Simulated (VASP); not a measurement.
Runs of VASP 6.6.1 on Co. The structure is that of space group P6_3/mmc (No. 194), or close to it. The cells are those of the table. 

| task | level | potentials or basis | cell | cutoff (eV) | smearing | gap on the mesh (eV) | pressure (GPa) | moment (μB) | relaxed volume (Å³/atom) |
| --- | --- | --- | --- | --- | --- | --- | --- | --- | --- |
| single point | RPBE+D3(BJ) | VASP PAW PBE potentials, release 64 (Co) | a = 2.403, b = 2.403, c = 3.884 Å, angles 90.0, 90.0, 120.0°, 2 atoms | 520 | fermi-dirac 0.05 eV | none | -1.3 | 3.01 | - |
| single point | PBE | VASP PAW PBE potentials, release 64 (Co) | a = 2.472, b = 2.472, c = 4.021 Å, angles 90.0, 90.0, 120.0°, 2 atoms | 520 | gaussian 0.017 eV | none | 3.9 | (a) | - |
| single point | PBEsol | VASP PAW PBE potentials, release 64 (Co_sv) | a = 2.378, b = 2.378, c = 3.841 Å, angles 90.0, 90.0, 120.0°, 2 atoms | 690 | fermi-dirac 0.05 eV | none | (c) | 2.97 | - |
| relaxation of cell and atoms | RPBE+D3(BJ) | VASP PAW PBE potentials, release 64 (Co) | relaxed from a = 2.472, b = 2.472, c = 4.021 Å, angles 90.0, 90.0, 120.0°, 2 atoms | 600 | fermi-dirac 0.05 eV | none | 0.0 | 3.00 | 9.67 |
| single point | PBE | VASP PAW PBE potentials, release 64 (Co_sv) | a = 2.472, b = 2.472, c = 4.021 Å, angles 90.0, 90.0, 120.0°, 2 atoms | 690 | gaussian 0.022 eV | none | 3.4 | 3.22 | - |
| relaxation of cell and atoms | PBE | VASP PAW PBE potentials, release 64 (Co) | relaxed from a = 2.472, b = 2.472, c = 4.021 Å, angles 90.0, 90.0, 120.0°, 2 atoms | 600 | fermi-dirac 0.05 eV | none | 0.0 | 3.23 | 10.83 |
| relaxation of cell and atoms | PBE | VASP PAW PBE potentials, release 64 (Co) | relaxed to 10 GPa from a = 2.472, b = 2.472, c = 4.021 Å, angles 90.0, 90.0, 120.0°, 2 atoms | 600 | fermi-dirac 0.05 eV | none | 10.1 | 3.13 | - |
| single point | PBEsol | VASP PAW PBE potentials, release 64 (Co_sv) | a = 2.425, b = 2.425, c = 3.915 Å, angles 90.0, 90.0, 120.0°, 2 atoms | 690 | fermi-dirac 0.05 eV | none | 8.4 | 3.03 | - |
| relaxation of cell and atoms | PBE | VASP PAW PBE potentials, release 64 (Co) | relaxed to 5 GPa from a = 2.472, b = 2.472, c = 4.021 Å, angles 90.0, 90.0, 120.0°, 2 atoms | 600 | fermi-dirac 0.05 eV | none | 4.9 | (b) | - |
| single point | PBE | VASP PAW PBE potentials, release 64 (Co) | a = 2.472, b = 2.472, c = 4.021 Å, angles 90.0, 90.0, 120.0°, 2 atoms | 520 | gaussian 0.011 eV | none | 4.0 | 3.22 | - |
| relaxation of cell and atoms | PBEsol | VASP PAW PBE potentials, release 64 (Co) | relaxed to 20 GPa from a = 2.472, b = 2.472, c = 4.021 Å, angles 90.0, 90.0, 120.0°, 2 atoms | 600 | fermi-dirac 0.05 eV | none | 20.0 | 2.98 | - |
| single point | revPBE | VASP PAW PBE potentials, release 64 (Co_sv) | a = 2.472, b = 2.472, c = 4.021 Å, angles 90.0, 90.0, 120.0°, 2 atoms | 690 | fermi-dirac 0.05 eV | none | 7.3 | 3.23 | - |

Alike in all rows: spin collinear, ferromagnetic start; k mesh 12 × 12 × 7.

Problem. Estimate the missing entries.

Solution. (a) 3.21; (b) 3.19; (c) 28.3.

Caveats: the PAW data sets were made with another functional, which shifts forces and pressure a little (at least some runs); the cell stands under pressure (at least some runs); the cell is relaxed towards a set pressure, so the run minimises the enthalpy, not the energy (at least some runs); the dispersion term is far too large for a dense solid, which distorts pressure and volume (at least some runs).

A gap of «none» marks levels without a gap at the run's occupations.

The runs don't all hold the same shells in valence.

Wall times with 2 atoms in the input: RPBE+D3(BJ) single point, 31 s; PBE single point (3 runs), 23 s to 1.9 min each; PBE cell relaxation (3 runs), 59 to 71 s each; revPBE single point, 1.7 min; RPBE+D3(BJ) cell relaxation, 1.7 min; PBEsol single point (2 runs), 85 s to 2.8 min each; PBEsol cell relaxation, 5.8 min. They ran on one MPI rank of various AMD EPYC and Intel Xeon processors. Launch command: `mpirun -np 1 vasp_std > vasp.out`. The times give a sense of scale, and aren't a controlled comparison. The hosts were shared with other jobs, which can slow a run.
